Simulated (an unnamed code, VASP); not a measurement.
Cu3F2: VASP beside the unnamed code

File INCAR:

```
SYSTEM = Cu3F2
PREC = Accurate ; ENCUT = 820
EDIFF = 1E-7 ; ISMEAR = 0
SIGMA = 0.1 ; LREAL = .False.
LASPH = .True. ; NELM = 120
ALGO = Normal ; ISIF = 3
LWAVE = .False. ; LCHARG = .False.
GGA = PE ; IBRION = 2
NSW = 90 ; EDIFFG = -0.04
GGA_COMPAT = .False. ; NELMIN = 4
```

File KPOINTS:

```
regular mesh
0
Gamma
  6 6 4
  0 0 0
```

The input POSCAR:

```
Cu3F2
1.0
    3.5093919598      0.0000000000      0.0000000000
   -1.7546959799      3.0392225890      0.0000000000
    0.0000000000      0.0000000000      5.4600438359
Cu F
3 2
Direct
    0.0000000000      0.0000000000      0.0000000000
    0.3333333333      0.6666666667      0.6450000000
    0.6666666667      0.3333333333      0.3550000000
    0.3333333333      0.6666666667      0.2450000000
    0.6666666667      0.3333333333      0.7550000000
```

Input for the unnamed code:

```yaml
crystal:
  lattice:
    - [3.5093919598, 0.0, 0.0]
    - [-1.7546959799, 3.039222589, 0.0]
    - [0.0, 0.0, 5.4600438359]
  atoms:
    - { symbol: Cu, position: [0.0, 0.0, 0.0] }
    - { symbol: Cu, position: [0.3333333333, 0.6666666667, 0.645] }
    - { symbol: Cu, position: [0.6666666667, 0.3333333333, 0.355] }
    - { symbol: F, position: [0.3333333333, 0.6666666667, 0.245] }
    - { symbol: F, position: [0.6666666667, 0.3333333333, 0.755] }
basis:
  ecutwfc: 420
kpoints:
  mp_grid: { grid: [6, 6, 4] }
hamiltonian:
  xc: pbe
scf:
  occupations: { method: gaussian, width: 0.1 }
  lower_state_search: "off"
output:
  forces: true
  stress: true
  eigenvalues: true
relax:
  adjacent_minimum: "off"
  f_tol: 0.04
  max_steps: 70
  cell: { stress_tol: 0.4 }
```

Alike in both runs: task relaxation of cell and atoms; functional PBE; k mesh 6 × 6 × 4; occupations gaussian, width 0.1 eV; no spin polarisation.

|  | VASP | unnamed code |
| --- | --- | --- |
| version | VASP 6.6.1 | unnamed code |
| potentials or method | VASP PAW PBE potentials, release 64 (Cu_sv_GW, F) | scalar-relativistic, plane waves, PAW |
| plane-wave cutoff (eV) | 820 | 420 |
| valence electrons in the cell | 71 | 71 |

The unnamed code gave:

| Item | Value |
| --- | --- |
| gap on the k mesh at the Fermi level, each at its own relaxed structure (eV) | none |
| relaxed volume (Å³/atom) | 11.18 |
| relaxed length of the cell vector where the two differ most in proportion (Å) | 8.558 |

Estimate VASP's values.

gap on the k mesh at the Fermi level, each at its own relaxed structure (eV): none; relaxed volume (Å³/atom): 11.36; relaxed length of the cell vector where the two differ most in proportion (Å): 7.672.

A gap of «none» marks a metal or a gap that the smearing closes. One of these differences is far larger than is usual between the two programs; its cause wasn't traced.

Time and hardware:

|  | VASP | unnamed code |
| --- | --- | --- |
| wall time | not given | 125 s |
| run on | 1 core | 1 thread |
| processor | Intel Xeon 6975P-C (Granite Rapids) | Arm Neoverse V1 |
| launch command | `mpirun -np 1 vasp_std > vasp.out` | `dft run input.yaml --threads 1 --pin off --max-ram 2560MiB --backend cpu --events-out ev --progress --plain --runs-dir out` |

Each time is that of a single run on a host shared with other jobs, which can slow it. The unnamed code's time covers its whole relaxation, of 27 steps. The unnamed code was a development build. These times show the scale of the cost.
